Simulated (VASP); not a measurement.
Au: single point with PBE

Au:

```
CELL_PARAMETERS angstrom
2.90000 0.00000 0.00000
-1.45000 2.51147 0.00000
0.00000 0.00000 4.73360
ATOMIC_POSITIONS crystal
Au 0.33333 0.66667 0.75000
Au 0.66667 0.33333 0.25000
```

This isn't the form of Au at room conditions, which is fcc.

This cell differs from its parent crystal: z stretched by -3 %, then relaxed in part.

```json
{
  "Program": "VASP 6.6.1",
  "Task": "single point",
  "Functional": "PBE",
  "Potentials or basis": "VASP PAW PBE potentials, release 64 (Au)",
  "Cutoff": "520 eV",
  "k mesh": "18 × 18 × 10",
  "Occupations": "fermi-dirac, width 0.05 eV",
  "Spin": "no spin polarisation",
  "Dipole correction": "no",
  "Further INCAR settings": "ALGO = Normal; EDIFF = 1e-07; NBANDS = 18"
}
```

- Pressure: 6.5 GPa
- Band gap on the k mesh: zero (bands 11 and 12 overlap by 6.85 eV)

Stress tensor (GPa, compression positive):
```
5.87 0.00 0.00
0.00 5.87 0.00
0.00 0.00 7.85
```

Levels at points of the mesh, in eV from the Fermi level:
```tsv
k point	band 9	band 10	band 11	band 12	band 13	band 14
(0.00, 0.00, 0.00)	-3.61	-2.12	-2.12	-0.83	3.05	14.50
(0.50, 0.00, 0.00)	-1.82	-1.70	0.35	1.47	5.99	7.48
(0.00, 0.00, 0.50)	-2.58	-2.58	-2.58	-2.58	11.26	11.26
(0.50, 0.00, 0.50)	-1.79	-1.79	0.51	0.51	3.91	3.91
```

Run time: 35 s on 1 thread of Intel(R) Xeon(R) 6975P-C (Granite Rapids) (shared host), peak memory 0.24 GiB.

Caveat: the cell differs from its parent crystal (z stretched by -3 %, then relaxed in part); the cell stands under pressure; spin-orbit coupling is left out, which moves the levels of the heavy elements.
